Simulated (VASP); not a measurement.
# TbGa2O3 (C2/m) in VASP: relaxation of cell and atoms with PBE

Aim: the relaxation of cell and atoms of TbGa2O3 with PBE.

Everything below comes from runs of VASP 6.6.1. Logs are shortened: lines on timing, memory, paths and dates and some standing lists are left out, and cuts for length are marked.

**1. The cell of the first run**

It takes space group C2/m (No. 12, monoclinic). Conventional cell: a = 5.566 Å, b = 9.610 Å, c = 3.217 Å, α = 90.00°, β = 90.35°, γ = 90.00°. Within 4.2 Å of Tb (site symmetry 2/m) lie 6 Ga at 3.20 to 3.23 Å and 12 O at 3.20 to 3.22 Å and 2 Tb at 3.22 Å. Ga (site symmetry 2) has 6 O at 2.25 to 2.29 Å within 3.0 Å. Within 3.0 Å of O (site symmetry 2/m) lie 4 Ga at 2.25 Å and 4 O at 2.78 Å. O (site symmetry -1) has 4 Ga at 2.28 to 2.29 Å and 4 O at 2.78 Å within 3.0 Å.

The cell was generated, and may not be a known phase.

**2. Relaxation of cell and atoms, PBE**

Contents of INCAR:

```
  PREC = Accurate
  ENCUT = 600
  EDIFF = 1E-7
  ISMEAR = 0
  SIGMA = 0.2
  LREAL = F
  LASPH = T
  NELM = 200
  ALGO = Normal
  ISIF = 3
  LWAVE = F
  LCHARG = F
  GGA = PE
  IBRION = 2
  NSW = 36
  EDIFFG = -0.08
  GGA_COMPAT = F
  NELMIN = 4
  LMAXMIX = 6
```

Contents of KPOINTS:

```
Automatic mesh
0
Gamma
  4 4 5
```

Contents of POSCAR:

```
TbGa2O3
1.0
    2.7831470500     -4.8047986500      0.0000000000
    2.7831470500      4.8047986500      0.0000000000
   -0.0196538400      0.0000000000      3.2173370000
Tb Ga O
1 2 3
Direct
    0.0000000000      0.0000000000      0.0000000000
    0.6639999900      0.3360000100      0.0000000000
    0.3360000100      0.6639999900      0.0000000000
    0.5000000000      0.5000000000      0.5000000000
    0.0000000000      0.5000000000      0.5000000000
    0.5000000000      0.0000000000      0.5000000000
```

Potentials or basis: VASP PAW PBE potentials, release 64 (Tb_3, Ga_d, O), 4f in core.

Command:

```
> cat potpaw_PBE.64/Tb_3/POTCAR potpaw_PBE.64/Ga_d/POTCAR potpaw_PBE.64/O/POTCAR > POTCAR
> mpirun -np 1 vasp_std > vasp.out
```

OUTCAR:

```text
PREC = Accurate
   ENCUT = 600
   EDIFF = 1E-7
   ISMEAR = 0
   LREAL = F
   LASPH = T
   NELM = 200
   ISIF = 3
   GGA = PE
   IBRION = 2
   NSW = 36
   EDIFFG = -0.08
   NELMIN = 4

 ion  position               nearest neighbor table
   1  0.000  0.000  0.000-   2 3.20   3 3.20   2 3.20   3 3.20   2 3.23   3 3.23
   2  0.664  0.336  0.000-   4 2.25   4 2.25   5 2.28   6 2.28   5 2.29   6 2.29   1 3.20   1 3.20
                             1 3.23
   3  0.336  0.664  0.000-   4 2.25   4 2.25   6 2.28   5 2.28   5 2.29   6 2.29   1 3.20   1 3.20
                             1 3.23
   4  0.500  0.500  0.500-   2 2.25   3 2.25   2 2.25   3 2.25
   5  0.000  0.500  0.500-   3 2.28   2 2.28   2 2.29   3 2.29
   6  0.500  0.000  0.500-   2 2.28   3 2.28   2 2.29   3 2.29

  LATTYP: Found a base centered monoclinic cell.
 ALAT       =     5.5662941000
 B/A-ratio  =     1.7263905082
 C/A-ratio  =     0.5780141997
 COS(beta)  =    -0.0061086151

  Lattice vectors:

 A1 = (   2.7831470500,  -4.8047986500,   0.0000000000)
 A2 = (   2.7831470500,   4.8047986500,   0.0000000000)
 A3 = (  -0.0196538400,   0.0000000000,   3.2173370000)

Analysis of symmetry for initial positions (statically):
=====================================================================
 Subroutine PRICEL returns:
 Original cell was already a primitive cell.

 Routine SETGRP: Setting up the symmetry group for a
 base centered monoclinic supercell.

 Subroutine GETGRP returns: Found  4 space group operations
 (whereof  4 operations were pure point group operations)
 out of a pool of  4 trial point group operations.

The static configuration has the point symmetry C_2h.

Analysis of symmetry for dynamics (positions and initial velocities):
=====================================================================
 Subroutine PRICEL returns:
 Original cell was already a primitive cell.

 Routine SETGRP: Setting up the symmetry group for a
 base centered monoclinic supercell.

 Subroutine GETGRP returns: Found  4 space group operations
 (whereof  4 operations were pure point group operations)
 out of a pool of  4 trial point group operations.

The dynamic configuration has the point symmetry C_2h.

 Subroutine INISYM returns: Found  4 space group operations
 (whereof  4 operations are pure point group operations),
 and found     1 'primitive' translations

----------------------------------------------------------------------------------------

                                     Primitive cell

  volume of cell :      86.0474

  direct lattice vectors                    reciprocal lattice vectors
     2.783147050 -4.804798650  0.000000000     0.179652742 -0.104062633  0.001097450
     2.783147050  4.804798650  0.000000000     0.179652742  0.104062633  0.001097450
    -0.019653840  0.000000000  3.217337000     0.000000000  0.000000000  0.310816057

  length of vectors
     5.552656803  5.552656803  3.217397029     0.207618265  0.207618265  0.310816057

  position of ions in fractional coordinates (direct lattice)
     0.000000000  0.000000000  0.000000000
     0.663999990  0.336000010  0.000000000
     0.336000010  0.663999990  0.000000000
     0.500000000  0.500000000  0.500000000
     0.000000000  0.500000000  0.500000000
     0.500000000  0.000000000  0.500000000

  ion indices of the primitive-cell ions
   primitive index   ion index
                 1           1
                 2           2
                 3           3
                 4           4
                 5           5
                 6           6

----------------------------------------------------------------------------------------

 KPOINTS: Automatic mesh

Automatic generation of k-mesh.
 Grid dimensions read from file:
 generate k-points for:    4    4    5

 Generating k-lattice:

  Cartesian coordinates                     Fractional coordinates (reciprocal lattice)
     0.044913186 -0.026015658  0.000274362     0.250000000  0.000000000 -0.000000000
     0.044913186  0.026015658  0.000274362     0.000000000  0.250000000 -0.000000000
     0.000000000  0.000000000  0.062163211     0.000000000  0.000000000  0.200000000

  Length of vectors
     0.051904566  0.051904566  0.062163211

  Shift w.r.t. Gamma in fractional coordinates (k-lattice)
     0.000000000  0.000000000  0.000000000

 Subroutine IBZKPT returns following result:
 ===========================================

 Found     27 irreducible k-points:

 Following reciprocal coordinates:
            Coordinates               Weight
  0.000000  0.000000  0.000000      1.000000
  0.250000 -0.000000  0.000000      4.000000
  0.500000 -0.000000  0.000000      2.000000
  0.250000  0.250000  0.000000      2.000000
  0.500000  0.250000  0.000000      4.000000
 -0.250000  0.250000  0.000000      2.000000
[... 16 lines left out ...]
  0.500000  0.250000  0.400000      4.000000
 -0.250000  0.250000  0.400000      4.000000
 [... further k-points ...]
   k-points           NKPTS =     27   k-points in BZ     NKDIM =     27   number of bands    NBANDS=     31
   number of dos      NEDOS =    301   number of ions     NIONS =      6
   total plane-waves  NPLWV =  64512
   dimension x,y,z NGX =    48 NGY =   48 NGZ =   28
   dimension x,y,z NGXF=    96 NGYF=   96 NGZF=   56
   ions per type =               1   2   3
   NGX,Y,Z   is equivalent  to a cutoff of  14.37, 14.37, 14.47 a.u.
   NGXF,Y,Z  is equivalent  to a cutoff of  28.74, 28.74, 28.94 a.u.
 SYSTEM =  unknown system
   PREC   = accura    normal or accurate (medium, high low for compatibility)
   ISTART =      0    job   : 0-new  1-cont  2-samecut
   ICHARG =      2    charge: 1-file 2-atom 10-const
   ISPIN  =      1    spin polarized calculation?
   LNONCOLLINEAR =      F non collinear calculations
   LSORBIT =      F    spin-orbit coupling
   LASPH  =      T    aspherical Exc in radial PAW
   ENCUT  =  600.0 eV  44.10 Ry    6.64 a.u.  11.09 11.09  6.43*2*pi/ulx,y,z
   NELM   =    200;   NELMIN=  4; NELMDL= -5     # of ELM steps
   EDIFF  = 0.1E-06   stopping-criterion for ELM
   LREAL  =      F    real-space projection
   EDIFFG = -.8E-01   stopping-criterion for IOM
   NSW    =     36    number of steps for IOM
   IBRION =      2    ionic relax: 0-MD 1-quasi-New 2-CG
   NFREE  =      1    steps in history (QN), initial steepest desc. (CG)
   ISIF   =      3    stress and relaxation
   ISYM   =      2    0-nonsym 1-usesym 2-fastsym
   POTIM  = 0.5000    time-step for ionic-motion
   TEBEG  =    0.0;   TEEND  =   0.0 temperature during run
   PSTRESS=    0.0 pullay stress
   NELECT =      53.0000    total number of electrons
   NUPDOWN=      -1.0000    fix difference up-down
   EMIN   =  10.00;   EMAX   =-10.00  energy-range for DOS
   EFERMI =   0.00;   METHOD = LEGACY
   ISMEAR =     0;   SIGMA  =   0.20  broadening in eV -4-tet -1-fermi 0-gaus
   EFERMI_NEDOS =   21; number of points for ismear=-14 and -15
   IALGO  =     38    algorithm
   IMIX   =      4    mixing-type and parameters
     AMIX     =   0.40;   BMIX     =  1.00
     AMIX_MAG =   1.60;   BMIX_MAG =  1.00
  volume/ion in A,a.u.               =      14.34        96.78
  Fermi-wavevector in a.u.,A,eV,Ry     =   1.392903  2.632205 26.397728  1.940178
  Thomas-Fermi vector in A             =   2.516601
   LORBIT       =      0    0 simple, 1 ext, 2 COOP (PROOUT), +10 PAW based schemes
   GGA     = PE    functional components
   LHFCALC =     F    Hartree Fock is set to
   AEXX    =    0.0000 exact exchange contribution
   IVDW    =     0    specifies the selected vdW correction
   LEPSILON=     F    determine dielectric tensor
   LRPA    =     F    only Hartree local field effects (RPA)
 conjugate gradient relaxation of ions
 non-spin polarized calculation
 Gauss-broadening in eV      SIGMA  =   0.20
  energy-cutoff  :      600.00
  volume of cell :       86.05
 maximum number of plane-waves:      2889
 NGX is ok and might be reduce to    48
   NGX = 23   NGY = 23   NGZ = 13

--------------------------------------- Ionic step        1  -------------------------------------------

 number of electron      53.0000004 magnetization

 Free energy of the ion-electron system (eV)
  ---------------------------------------------------
  ext. energy  EPLUGINS =         0.00000000
  ---------------------------------------------------
  free energy    TOTEN  =       -30.20395706 eV

  energy without entropy =      -30.12826886  energy(sigma->0) =      -30.16611296

------------------------ aborting loop because EDIFF is reached ----------------------------------------

  FORCE on cell =-STRESS in cart. coord.  units (eV):
  Direction    XX          YY          ZZ          XY          YZ          ZX
  --------------------------------------------------------------------------------------
  -------------------------------------------------------------------------------------
  Total       -1.4744723     -1.5053643     -9.4259715      0.0000000      0.0000000     -0.1085181
  in kB      -27.4542326    -28.0294321   -175.5087648      0.0000000      0.0000000     -2.0205737
  external PRESSURE =     -76.9974765 kB  Pullay stress =       0.0000000 kB
[... 225 lines left out ...]
  energy  without entropy=      -30.4854623873  energy(sigma->0) =      -30.52315967

--------------------------------------- Ionic step        7  -------------------------------------------

 number of electron      53.0000007 magnetization

 Free energy of the ion-electron system (eV)
  ---------------------------------------------------
  ext. energy  EPLUGINS =         0.00000000
  ---------------------------------------------------
  free energy    TOTEN  =       -30.56564394 eV

  energy without entropy =      -30.49656943  energy(sigma->0) =      -30.53110669

 E-fermi :   6.4990     XC(G=0): -11.4156

 val. band max:        6.4299676534   @ k =   0.0000   0.0000   0.2000
 cond. band min:       6.5695956105   @ k =  -0.2500   0.0000   0.2000
 fundamental gap:      0.1396279571
 Fermi energy:         6.4990024578

 k-point     1 :       0.0000    0.0000    0.0000
  band No.  band energies     occupation
      1     -17.6859      2.00000
      2     -17.6852      2.00000
      3     -16.6021      2.00000
      4     -14.1344      2.00000
      5     -12.9431      2.00000
      6     -12.9365      2.00000
[... 805 lines left out ...]
     30       7.8660      0.00000
     31       8.0858      0.00000

 [... further k-points ...]

------------------------ aborting loop because EDIFF is reached ----------------------------------------

  FORCE on cell =-STRESS in cart. coord.  units (eV):
  Direction    XX          YY          ZZ          XY          YZ          ZX
  --------------------------------------------------------------------------------------
  -------------------------------------------------------------------------------------
  Total       -0.1178379     -0.1178130     -0.0015134      0.0000000      0.0000000     -0.3908432
  in kB       -2.3619711     -2.3614706     -0.0303351      0.0000000      0.0000000     -7.8341525
  external PRESSURE =      -1.5845923 kB  Pullay stress =       0.0000000 kB
[... 21 lines left out ...]
  FREE ENERGIE OF THE ION-ELECTRON SYSTEM (eV)
  ---------------------------------------------------
  free  energy   TOTEN  =       -30.5656439439 eV

  energy  without entropy=      -30.4965694288  energy(sigma->0) =      -30.53110669

 reached required accuracy - stopping structural energy minimisation
```

Wall time 6 min (1 thread of Intel Xeon 6975P-C (Granite Rapids), shared host); peak memory 0.31 GiB.

What came out:

```yaml
Free_energy: -30.5656 eV
Relaxed_volume: 13.32 Å³/atom
Relaxed_cell: a = 5.590 Å, b = 5.590 Å, c = 2.951 Å, α = 90.56°, β = 90.56°, γ = 119.90°
Space_group_after_relaxing_to_0.1_Å: C2/m (No. 12)
Energy_gained_by_relaxing: 60.3 meV/atom
Ionic_steps: 7
Pressure_after_relaxing: -0.2 GPa
Largest_force_after_relaxing: 0.018 eV/Å
Band_gap_on_the_k_mesh: zero (an odd number of electrons rules out a gap without spin polarisation)
```

Forces in eV/Å, atoms in the order of the input:
```
Tb   0.000  0.000  0.000
Ga   0.000  0.018  0.000
Ga   0.000 -0.018  0.000
O    0.000  0.000  0.000
O    0.000  0.000  0.000
O    0.000  0.000  0.000
```

Step by step:
```
step  energy change (eV)  largest force (eV/Å)  pressure (GPa)  volume (Å³)
   1              0.0000                0.1584           -7.70        86.05
   2             -0.3266                0.1742            2.92        77.63
   3             -0.3323                0.1721            1.56        78.55
   4             -0.3323                0.1718            1.35        78.70
   5             -0.3522                0.0995            0.11        79.70
   6             -0.3569                0.0364           -0.88        80.51
   7             -0.3617                0.0184           -0.16        79.93
```

Final structure:
```
Tb Ga O
1.0
     2.79949   -4.83890   -0.01774
     2.79949    4.83890   -0.01774
    -0.03916    0.00000    2.95054
Tb Ga O
1 2 3
Direct
  0.00000 0.00000 0.00000
  0.66679 0.33321 0.00000
  0.33321 0.66679 0.00000
  0.50000 0.50000 0.50000
  0.00000 0.50000 0.50000
  0.50000 0.00000 0.50000
```

Levels at points of the mesh, in eV from the Fermi level:
```
           k point  band 24  band 25  band 26  band 27  band 28  band 29  band 30  band 31
(0.00, 0.00, 0.00)    -3.58    -3.57    -3.44    -2.31    -0.46    -0.45     2.54     3.41
(0.50, 0.00, 0.00)    -3.65    -3.62    -1.92    -1.12    -0.51     1.75     2.07     2.72
(0.50, 0.50, 0.00)    -3.67    -3.62    -1.92    -1.12    -0.51     1.76     2.06     2.71
```

Caveat: the k points lie up to 0.43 Å⁻¹ apart in the final cell, too coarse for converged energies and pressures of a metal; spin-orbit coupling is left out, which moves the levels of the heavy elements; the 4f electrons are frozen in the core, so they carry no moment and show no levels; an odd number of electrons without spin polarisation forces a metal; a magnetic or distorted state may lie lower; the run has no spin polarisation. Spin polarisation is off, so any magnetic state and its effect on volume and gap are missing.

The gap in the log of VASP goes by the Fermi energy; the results here count the filled bands.